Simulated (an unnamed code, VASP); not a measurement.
# Li in VASP and in the unnamed code

The input POSCAR:

```
Li
1.0
    0.0000000000      2.2350300000      2.2020000000
    2.2350300000      0.0000000000      2.2020000000
    2.2350300000      2.2350300000      0.0000000000
Li
1
Direct
    0.0000000000      0.0000000000      0.0000000000
```

Contents of INCAR.step1:

```
ALGO = Normal ; EDIFF = 1E-5
ENCUT = 830 ; GGA = PE
GGA_COMPAT = F ; ISMEAR = 0
LASPH = T ; LCHARG = F
LREAL = F ; LWAVE = T
NBANDS = 8 ; NELM = 120
PREC = Accurate ; SIGMA = 0.15
```

INCAR.step2

```
ALGO = Normal ; EDIFF = 1E-6
ENCUT = 830 ; GGA_COMPAT = F
ISIF = 2 ; ISMEAR = 0
ISTART = 1 ; LASPH = T
LCHARG = T ; LELF = T
LMIXTAU = T ; LREAL = F
LVHAR = T ; LWAVE = F
METAGGA = R2SCAN ; NBANDS = 8
NELM = 120 ; PREC = Accurate
SIGMA = 0.15
```

Contents of KPOINTS:

```
k-points
0
Gamma
  18 18 18
```

Input for the unnamed code:

```yaml
crystal:
  lattice:
    - [0.0, 2.23503, 2.202]
    - [2.23503, 0.0, 2.202]
    - [2.23503, 2.23503, 0.0]
  atoms:
    - { symbol: Li, position: [0.0, 0.0, 0.0] }
basis:
  ecutwfc: 500
kpoints:
  mp_grid: { grid: [18, 18, 18] }
hamiltonian:
  xc: r2scan
scf:
  occupations: { method: gaussian, width: 0.15 }
output:
  forces: true
  stress: true
  eigenvalues: true
```

Change from the starting cell: strain +0.015 along x and y, +0.000 along z, atoms carried along.

Alike in both runs: task single point; functional r2SCAN; k mesh 18 × 18 × 18; occupations gaussian, width 0.15 eV; no spin polarisation.

```csv
,VASP,unnamed code
version,VASP 6.6.1,unnamed code
potentials or method,"VASP PAW PBE potentials, release 64 (Li_sv)","scalar-relativistic, plane waves, PAW"
plane-wave cutoff (eV),830,500
valence electrons in the cell,3,3
```

The unnamed code gave:

| Item | Value |
| --- | --- |
| gap on the k mesh at the Fermi level (eV) | none |
| pressure (GPa) | -0.6 |
| traceless stress, the component that is largest in VASP (GPa) | 0.05 |

Question: Which values does VASP return?

Answer: gap on the k mesh at the Fermi level (eV): none; pressure (GPa): -0.7; traceless stress, the component that is largest in VASP (GPa): 0.11.

VASP's potentials were made for PBE, not for r2SCAN. A gap of «none» marks a metal or a gap that the smearing closes.

Run times:

- unnamed code: 7.9 s of wall time on 1 thread of an Arm Neoverse V1, started by `dft run input.yaml --threads 1 --pin off --max-ram 2560MiB --backend cpu --events-out ev --progress --plain --runs-dir out`.

Each time is that of a single run on a host shared with other jobs, which can slow it. A time includes anything else that the run computed. The unnamed code was a development build. These times show the scale of the cost.
